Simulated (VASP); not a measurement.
# Dy2Ti in VASP: further runs

Runs on Dy2Ti. Level: PBE. Tasks: single point.

Everything below comes from runs of VASP 6.6.1. Logs are shortened: lines on timing, memory, paths and dates and some standing lists are left out, and cuts for length are marked.

**1. The cell of the first run**

The typed cell holds 3 atoms: a = 5.226 Å, b = 5.226 Å, c = 3.210 Å, α = 90.00°, β = 90.00°, γ = 120.00°.

The cell was generated, and may not be a known phase.

**2. Single point, PBE**

INCAR

```
PREC = Accurate
ENCUT = 500
EDIFF = 1E-6
ISMEAR = 0
SIGMA = 0.2
LREAL = F
LASPH = T
NELM = 200
ALGO = Normal
ISIF = 2
LWAVE = F
LCHARG = F
GGA = PE
NBANDS = 22
GGA_COMPAT = F
LMAXMIX = 6
```

KPOINTS

```
Automatic mesh
0
Gamma
  5 5 4
```

POSCAR

```
Dy2Ti
1.0
    5.2259455152     -0.0000000035      0.0000000000
   -2.6129727545      4.5258015767      0.0000000000
    0.0000000000      0.0000000000      3.2096978843
Dy Ti
2 1
Direct
    0.6666666667      0.3333333333      0.4905787577
    0.3333333333      0.6666666667      0.4905787577
    0.0000000000      0.0000000000      0.9908424846
```

Potentials or basis: VASP PAW PBE potentials, release 64 (Dy_3, Ti_sv), 4f in core.

Launch:

```
cat potpaw_PBE.64/Dy_3/POTCAR potpaw_PBE.64/Ti_sv/POTCAR > POTCAR
mpirun -np 1 vasp_std > vasp.out
```

OUTCAR:

```text
PREC = Accurate
   ENCUT = 500
   EDIFF = 1E-6
   ISMEAR = 0
   LREAL = F
   LASPH = T
   NELM = 200
   ISIF = 2
   GGA = PE

 ion  position               nearest neighbor table
   1  0.667  0.333  0.491-   2 3.02   2 3.02   2 3.02
   2  0.333  0.667  0.491-   1 3.02   1 3.02   1 3.02
   3  0.000  0.000  0.991-

  LATTYP: Found a hexagonal cell.
 ALAT       =     5.2259455152
 C/A-ratio  =     0.6141851030

  Lattice vectors:

 A1 = (   5.2259455152,  -0.0000000035,   0.0000000000)
 A2 = (  -2.6129727545,   4.5258015767,   0.0000000000)
 A3 = (   0.0000000000,   0.0000000000,   3.2096978843)

Analysis of symmetry for initial positions (statically):
=====================================================================
 Subroutine PRICEL returns:
 Original cell was already a primitive cell.

 Routine SETGRP: Setting up the symmetry group for a
 hexagonal supercell.

 Subroutine GETGRP returns: Found 12 space group operations
 (whereof 12 operations were pure point group operations)
 out of a pool of 24 trial point group operations.

The static configuration has the point symmetry C_6v.

Analysis of symmetry for dynamics (positions and initial velocities):
=====================================================================
 Subroutine PRICEL returns:
 Original cell was already a primitive cell.

 Routine SETGRP: Setting up the symmetry group for a
 hexagonal supercell.

 Subroutine GETGRP returns: Found 12 space group operations
 (whereof 12 operations were pure point group operations)
 out of a pool of 24 trial point group operations.

The dynamic configuration has the point symmetry C_6v.

 Subroutine INISYM returns: Found 12 space group operations
 (whereof 12 operations are pure point group operations),
 and found     1 'primitive' translations

----------------------------------------------------------------------------------------

                                     Primitive cell

  volume of cell :      75.9145

  direct lattice vectors                    reciprocal lattice vectors
     5.225945515 -0.000000003  0.000000000     0.191352933  0.110477667  0.000000000
    -2.612972754  4.525801577  0.000000000     0.000000000  0.220955334  0.000000000
     0.000000000  0.000000000  3.209697884     0.000000000  0.000000000  0.311555802

  length of vectors
     5.225945515  5.225945515  3.209697884     0.220955334  0.220955334  0.311555802

  position of ions in fractional coordinates (direct lattice)
     0.666666667  0.333333333  0.490578758
     0.333333333  0.666666667  0.490578758
     0.000000000  0.000000000  0.990842485

  ion indices of the primitive-cell ions
   primitive index   ion index
                 1           1
                 2           2
                 3           3

----------------------------------------------------------------------------------------

 KPOINTS: Automatic mesh

Automatic generation of k-mesh.
 Grid dimensions read from file:
 generate k-points for:    5    5    4

 Generating k-lattice:

  Cartesian coordinates                     Fractional coordinates (reciprocal lattice)
     0.038270587  0.022095533  0.000000000     0.200000000  0.000000000  0.000000000
     0.000000000  0.044191067  0.000000000    -0.000000000  0.200000000  0.000000000
     0.000000000  0.000000000  0.077888951     0.000000000  0.000000000  0.250000000

  Length of vectors
     0.044191067  0.044191067  0.077888951

  Shift w.r.t. Gamma in fractional coordinates (k-lattice)
     0.000000000  0.000000000  0.000000000

 Subroutine IBZKPT returns following result:
 ===========================================

 Found     15 irreducible k-points:

 Following reciprocal coordinates:
            Coordinates               Weight
  0.000000  0.000000  0.000000      1.000000
  0.200000  0.000000  0.000000      6.000000
  0.400000 -0.000000  0.000000      6.000000
  0.200000  0.200000  0.000000      6.000000
  0.400000  0.200000  0.000000      6.000000
  0.000000  0.000000  0.250000      2.000000
  0.200000  0.000000  0.250000     12.000000
  0.400000 -0.000000  0.250000     12.000000
  0.200000  0.200000  0.250000     12.000000
  0.400000  0.200000  0.250000     12.000000
  0.000000  0.000000  0.500000      1.000000
  0.200000  0.000000  0.500000      6.000000
  0.400000 -0.000000  0.500000      6.000000
  0.200000  0.200000  0.500000      6.000000
  0.400000  0.200000  0.500000      6.000000
   k-points           NKPTS =     15   k-points in BZ     NKDIM =     15   number of bands    NBANDS=     22
   number of dos      NEDOS =    301   number of ions     NIONS =      3
   total plane-waves  NPLWV =  38400
   dimension x,y,z NGX =    40 NGY =   40 NGZ =   24
   dimension x,y,z NGXF=    80 NGYF=   80 NGZF=   48
   ions per type =               2   1
   NGX,Y,Z   is equivalent  to a cutoff of  12.72, 12.72, 12.43 a.u.
   NGXF,Y,Z  is equivalent  to a cutoff of  25.45, 25.45, 24.86 a.u.
 SYSTEM =  unknown system
   PREC   = accura    normal or accurate (medium, high low for compatibility)
   ISTART =      0    job   : 0-new  1-cont  2-samecut
   ICHARG =      2    charge: 1-file 2-atom 10-const
   ISPIN  =      1    spin polarized calculation?
   LNONCOLLINEAR =      F non collinear calculations
   LSORBIT =      F    spin-orbit coupling
   LASPH  =      T    aspherical Exc in radial PAW
   ENCUT  =  500.0 eV  36.75 Ry    6.06 a.u.   9.53  9.53  5.85*2*pi/ulx,y,z
   NELM   =    200;   NELMIN=  2; NELMDL= -5     # of ELM steps
   EDIFF  = 0.1E-05   stopping-criterion for ELM
   LREAL  =      F    real-space projection
   EDIFFG = 0.1E-04   stopping-criterion for IOM
   NSW    =      0    number of steps for IOM
   IBRION =     -1    ionic relax: 0-MD 1-quasi-New 2-CG
   NFREE  =      0    steps in history (QN), initial steepest desc. (CG)
   ISIF   =      2    stress and relaxation
   ISYM   =      2    0-nonsym 1-usesym 2-fastsym
   POTIM  = 0.5000    time-step for ionic-motion
   TEBEG  =    0.0;   TEEND  =   0.0 temperature during run
   PSTRESS=    0.0 pullay stress
   NELECT =      30.0000    total number of electrons
   NUPDOWN=      -1.0000    fix difference up-down
   EMIN   =  10.00;   EMAX   =-10.00  energy-range for DOS
   EFERMI =   0.00;   METHOD = LEGACY
   ISMEAR =     0;   SIGMA  =   0.20  broadening in eV -4-tet -1-fermi 0-gaus
   EFERMI_NEDOS =   21; number of points for ismear=-14 and -15
   IALGO  =     38    algorithm
   IMIX   =      4    mixing-type and parameters
     AMIX     =   0.40;   BMIX     =  1.00
     AMIX_MAG =   1.60;   BMIX_MAG =  1.00
  volume/ion in A,a.u.               =      25.30       170.77
  Fermi-wavevector in a.u.,A,eV,Ry     =   1.201362  2.270244 19.636875  1.443270
  Thomas-Fermi vector in A             =   2.337172
   LORBIT       =      0    0 simple, 1 ext, 2 COOP (PROOUT), +10 PAW based schemes
   GGA     = PE    functional components
   LHFCALC =     F    Hartree Fock is set to
   AEXX    =    0.0000 exact exchange contribution
   IVDW    =     0    specifies the selected vdW correction
   LEPSILON=     F    determine dielectric tensor
   LRPA    =     F    only Hartree local field effects (RPA)
 non-spin polarized calculation
 Gauss-broadening in eV      SIGMA  =   0.20
  energy-cutoff  :      500.00
  volume of cell :       75.91
 maximum number of plane-waves:      1956
 NGX is ok and might be reduce to    40
   NGX = 19   NGY = 19   NGZ = 11

 number of electron      30.0000002 magnetization

 Free energy of the ion-electron system (eV)
  ---------------------------------------------------
  ext. energy  EPLUGINS =         0.00000000
  ---------------------------------------------------
  free energy    TOTEN  =       -16.03269279 eV

  energy without entropy =      -15.93228135  energy(sigma->0) =      -15.98248707

 E-fermi :   4.3045     XC(G=0): -10.4993

 val. band max:        4.2770363345   @ k =   0.0000   0.0000   0.0000
 cond. band min:       4.3644555915   @ k =   0.4000  -0.0000   0.0000
 fundamental gap:      0.0874192570
 Fermi energy:         4.3044554478

 k-point     1 :       0.0000    0.0000    0.0000
  band No.  band energies     occupation
      1     -52.8283      2.00000
      2     -29.0983      2.00000
      3     -29.0983      2.00000
      4     -28.8568      2.00000
      5     -18.9958      2.00000
      6     -18.9958      2.00000
[... 14 lines left out ...]
     21       6.7280      0.00000
     22       6.7280      0.00000

 k-point     2 :       0.2000    0.0000    0.0000
  band No.  band energies     occupation
      1     -52.8283      2.00000
      2     -29.0985      2.00000
      3     -29.0983      2.00000
      4     -28.8567      2.00000
      5     -19.0257      2.00000
      6     -18.9350      2.00000
[... 14 lines left out ...]
     21       6.4098      0.00000
     22       6.7245      0.00000

 k-point     3 :       0.4000   -0.0000    0.0000
  band No.  band energies     occupation
      1     -52.8283      2.00000
      2     -29.0988      2.00000
      3     -29.0981      2.00000
      4     -28.8567      2.00000
      5     -19.0700      2.00000
      6     -18.8132      2.00000
[... 14 lines left out ...]
     21       6.2178      0.00000
     22       6.7315      0.00000

 k-point     4 :       0.2000    0.2000    0.0000
  band No.  band energies     occupation
      1     -52.8283      2.00000
      2     -29.0986      2.00000
      3     -29.0983      2.00000
      4     -28.8567      2.00000
      5     -19.0793      2.00000
      6     -18.8090      2.00000
[... 14 lines left out ...]
     21       5.9287      0.00000
     22       6.7095      0.00000

 k-point     5 :       0.4000    0.2000    0.0000
  band No.  band energies     occupation
      1     -52.8283      2.00000
      2     -29.0987      2.00000
      3     -29.0983      2.00000
      4     -28.8566      2.00000
      5     -19.1143      2.00000
      6     -18.6728      2.00000
[... 192 lines left out ...]
 k-point    13 :       0.4000   -0.0000    0.5000
  band No.  band energies     occupation
      1     -52.8172      2.00000
      2     -29.0855      2.00000
      3     -29.0848      2.00000
      4     -28.9837      2.00000
      5     -18.9632      2.00000
      6     -18.9477      2.00000
[... 14 lines left out ...]
     21       7.1082      0.00000
     22       7.4095      0.00000

 k-point    14 :       0.2000    0.2000    0.5000
  band No.  band energies     occupation
      1     -52.8172      2.00000
      2     -29.0853      2.00000
      3     -29.0848      2.00000
      4     -28.9837      2.00000
      5     -18.9793      2.00000
      6     -18.9517      2.00000
[... 14 lines left out ...]
     21       7.1559      0.00000
     22       7.5917      0.00000

 k-point    15 :       0.4000    0.2000    0.5000
  band No.  band energies     occupation
      1     -52.8172      2.00000
      2     -29.0855      2.00000
      3     -29.0850      2.00000
      4     -28.9839      2.00000
      5     -18.9824      2.00000
      6     -18.9252      2.00000
[... 14 lines left out ...]
     21       6.9351      0.00000
     22       7.5234      0.00000

------------------------ aborting loop because EDIFF is reached ----------------------------------------

  FORCE on cell =-STRESS in cart. coord.  units (eV):
  Direction    XX          YY          ZZ          XY          YZ          ZX
  --------------------------------------------------------------------------------------
  -------------------------------------------------------------------------------------
  Total        0.5122945      0.5122945      0.1537543      0.0000000     -0.0000000     -0.0000000
  in kB       10.8119925     10.8119925      3.2449902      0.0000000     -0.0000000     -0.0000000
  external PRESSURE =       8.2896584 kB  Pullay stress =       0.0000000 kB

 VOLUME and BASIS-vectors are now :
 -----------------------------------------------------------------------------
  energy-cutoff  :      500.00
  volume of cell :       75.91
      direct lattice vectors                 reciprocal lattice vectors
     5.225945515 -0.000000003  0.000000000     0.191352933  0.110477667  0.000000000
    -2.612972754  4.525801577  0.000000000     0.000000000  0.220955334  0.000000000
     0.000000000  0.000000000  3.209697884     0.000000000  0.000000000  0.311555802

 POSITION                                       TOTAL-FORCE (eV/Angst)
 -----------------------------------------------------------------------------------
      2.61297      1.50860      1.57461         0.000000     -0.000000      0.001810
      0.00000      3.01720      1.57461        -0.000000     -0.000000      0.001810
      0.00000      0.00000      3.18031         0.000000      0.000000     -0.003620
 -----------------------------------------------------------------------------------
    total drift:                                0.000000      0.000000      0.000014

  FREE ENERGIE OF THE ION-ELECTRON SYSTEM (eV)
  ---------------------------------------------------
  free  energy   TOTEN  =       -16.0326927877 eV

  energy  without entropy=      -15.9322813467  energy(sigma->0) =      -15.98248707
```

It took 70 s on 1 thread of Intel Xeon 8259CL, shared host; peak memory 0.2 GiB.

Results:

```yaml
Free_energy: -16.0327 eV
Pressure: 0.8 GPa
Largest_force: 0.004 eV/Å
Band_gap_on_the_k_mesh: zero (bands 15 and 16 overlap by 0.99 eV)
```

Forces on the atoms (eV/Å):
```
Dy   0.000  0.000  0.002
Dy   0.000  0.000  0.002
Ti   0.000  0.000 -0.004
```

Caveat: the k points lie up to 0.49 Å⁻¹ apart, too coarse for converged energies and pressures of a metal; spin-orbit coupling is left out, which moves the levels of the heavy elements; the 4f electrons are frozen in the core, so they carry no moment and show no levels. Spin polarisation is off, so any magnetic state and its effect on volume and gap are missing.

**3. Single point, PBE**

This run uses another cell than the first one, of 26.68 Å³/atom.

INCAR

```
SYSTEM = Dy2Ti
ALGO = Normal
EDIFF = 1E-6
ENCUT = 500
GGA = PE
GGA_COMPAT = .FALSE.
ISIF = 2
ISMEAR = 0
LASPH = .TRUE.
LCHARG = .FALSE.
LMAXMIX = 6
LREAL = .FALSE.
LWAVE = .FALSE.
NBANDS = 22
NELM = 200
PREC = Accurate
SIGMA = 0.2
```

KPOINTS

```
k-points
0
G
  5 5 5
  0 0 0
```

POSCAR

```
Dy2Ti
1.0
    5.4408584079      0.0000000000      0.0000000000
   -2.7204292040      4.7119215996      0.0000000000
    0.0000000000      0.0000000000      3.1219529142
Dy Ti
2 1
Direct
    0.3333333333      0.6666666667      0.0000000000
    0.6666666667      0.3333333333      0.0000000000
    0.0000000000      0.0000000000      0.0000000000
```

Potentials or basis: VASP PAW PBE potentials, release 64 (Dy_3, Ti_sv), 4f in core.

Launch:

```
cat potpaw_PBE.64/Dy_3/POTCAR potpaw_PBE.64/Ti_sv/POTCAR > POTCAR
mpirun -np 1 vasp_std > vasp.out
```

It took 56 s on 1 thread of Intel Xeon 8259CL, shared host; peak memory 0.2 GiB.

It converged, with:

- Free energy: -15.0390 eV
- Pressure: 0.4 GPa
- Band gap on the k mesh: zero (bands 15 and 16 overlap by 0.45 eV)

Stress tensor (GPa, compression positive):
```
0.48 0.00 0.00
0.00 0.48 0.00
0.00 0.00 0.11
```

Levels at points of the mesh, in eV from the Fermi level:
| k point | band 11 | band 12 | band 13 | band 14 | band 15 | band 16 | band 17 | band 18 | band 19 | band 20 |
| --- | --- | --- | --- | --- | --- | --- | --- | --- | --- | --- |
| (0.00, 0.00, 0.00) | -4.98 | -0.74 | -0.21 | -0.21 | -0.07 | 0.20 | 0.33 | 0.33 | 1.83 | 1.83 |

Caveat: the k points lie up to 0.40 Å⁻¹ apart; spin-orbit coupling is left out, which moves the levels of the heavy elements; the 4f electrons are frozen in the core, so they carry no moment and show no levels. Spin polarisation is off, so any magnetic state and its effect on volume and gap are missing.

The gap in the log of VASP goes by the Fermi energy; the results here count the filled bands.